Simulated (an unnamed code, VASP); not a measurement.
# KBiAu in VASP and in the unnamed code

INCAR

```
SYSTEM = KBiAu
PREC = Accurate
ENCUT = 500
EDIFF = 1E-6
ISMEAR = -1
SIGMA = 0.1
LREAL = .FALSE.
LASPH = .TRUE.
NELM = 120
ALGO = Normal
ISIF = 2
LWAVE = .FALSE.
LCHARG = .FALSE.
GGA = PE
NBANDS = 44
GGA_COMPAT = .FALSE.
```

File KPOINTS:

```
regular mesh
0
G
  4 4 2
  0 0 0
```

POSCAR

```
KBiAu
1.0
    2.4035130000      4.1630060000      0.0000000000
   -2.4035130000      4.1630060000      0.0000000000
    0.0000000000      0.0000000000      9.0916340000
Bi Au K
2 2 2
Direct
    0.3333000000      0.3334000000      0.7500000000
    0.6666000000      0.6667000000      0.2500000000
    0.0000000000      0.0000000000      0.0000000000
    0.0000000000      0.0000000000      0.5000000000
    0.3333000000      0.3334000000      0.2500000000
    0.6666000000      0.6667000000      0.7500000000
```

Input for the unnamed code:

```yaml
crystal:
  lattice:
    - [2.403513, 4.163006, 0.0]
    - [-2.403513, 4.163006, 0.0]
    - [0.0, 0.0, 9.091634]
  atoms:
    - { symbol: Bi, position: [0.3333, 0.3334, 0.75] }
    - { symbol: Bi, position: [0.6666, 0.6667, 0.25] }
    - { symbol: Au, position: [0.0, 0.0, 0.0] }
    - { symbol: Au, position: [0.0, 0.0, 0.5] }
    - { symbol: K, position: [0.3333, 0.3334, 0.25] }
    - { symbol: K, position: [0.6666, 0.6667, 0.75] }
  symmetry: { tolerance: 0.0003 }
kpoints:
  mp_grid: { grid: [4, 4, 2], shift: [0, 0, 0] }
magnetization:
  spin_polarized: false
scf:
  occupations: { method: fermi_dirac }
hamiltonian:
  pseudopotentials: { kind: paw }
  xc: pbe
basis:
  ecutwfc: 420
output:
  forces: true
  stress: true
  eigenvalues: true
```

Alike in both runs: task single point; functional PBE; k mesh 4 × 4 × 2; no spin polarisation.

|  | VASP | unnamed code |
| --- | --- | --- |
| version | VASP 6.6.1 | unnamed code |
| potentials or method | VASP PAW PBE potentials, release 64 (Bi_d, Au, K_sv) | PAW plane waves |
| plane-wave cutoff (eV) | 500 | 420 |
| occupations | fermi-dirac, width 0.1 eV | fermi-dirac |
| valence electrons in the cell | 70 | 86 |

VASP gave:

- gap on the k mesh at the Fermi level (eV): none
- pressure (GPa): 5.2
- traceless stress, the component that is largest in VASP (GPa): -13.72

Q: Estimate the unnamed code's values.

A: gap on the k mesh at the Fermi level (eV): none; pressure (GPa): 5.1; traceless stress, the component that is largest in VASP (GPa): -13.62.

A gap of «none» marks a metal or a gap that the smearing closes. VASP's potentials hold 70 valence electrons a cell and the unnamed code's 86, so a difference there can come from the potentials and not from the codes. The unnamed code's warnings: structure snapped to symmetry.

The k mesh is coarse, so the values compare programs but aren't converged. Neither program's run includes spin-orbit coupling.

Run times:

- unnamed code: 4.7 s of wall time on 1 thread of an Arm Neoverse V1, started by `dft run input.yaml --threads 1 --pin off --max-ram 2560MiB --backend cpu --events-out ev --progress --plain --runs-dir out`.

Each run was timed once on a shared host, so it is rough. A run may also have computed things that aren't shown. The unnamed code was a development build.
